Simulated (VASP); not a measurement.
Input of a VASP 6.6.1 run:

The input INCAR:

```
SYSTEM = GaB
ALGO = Normal ; EDIFF = 1E-6
ENCUT = 500 ; GGA = PE
GGA_COMPAT = .FALSE. ; ISIF = 2
ISMEAR = -1 ; LASPH = .TRUE.
LCHARG = .FALSE. ; LREAL = .FALSE.
LWAVE = .FALSE. ; NBANDS = 15
NELM = 120 ; PREC = Accurate
SIGMA = 0.05
```

KPOINTS

```
k-points
0
G
  10 10 8
  0 0 0
```

POSCAR

```
GaB
1.0
    2.6627501442      0.0000000000      0.0000000000
    0.0000000000      2.6627501442      0.0000000000
    0.0000000000      0.0000000000      3.1701463609
Ga B
1 1
Direct
    0.5000000000      0.5000000000      0.5000000000
    0.0000000000      0.0000000000      0.0000000000
```

Potentials or basis: VASP PAW PBE potentials, release 64 (Ga_d, B).

Launch:

```console
$ cat potpaw_PBE.64/Ga_d/POTCAR potpaw_PBE.64/B/POTCAR > POTCAR
$ mpirun -np 1 vasp_std > vasp.out
```

Estimate the pressure.

7.3 GPa.

Estimate the band gap on the k mesh.

zero (bands 8 and 9 overlap by 8.74 eV).

Stress tensor (GPa, compression positive):
```
7.03 0.00 0.00
0.00 7.03 0.00
0.00 0.00 7.97
```

Caveat: the cell stands under pressure.

The PBE single point behind this (2 atoms in its input) needed 15 s (wall time) on one MPI rank of Intel Xeon (Emerald Rapids). The host was shared with other jobs, which can slow a run.
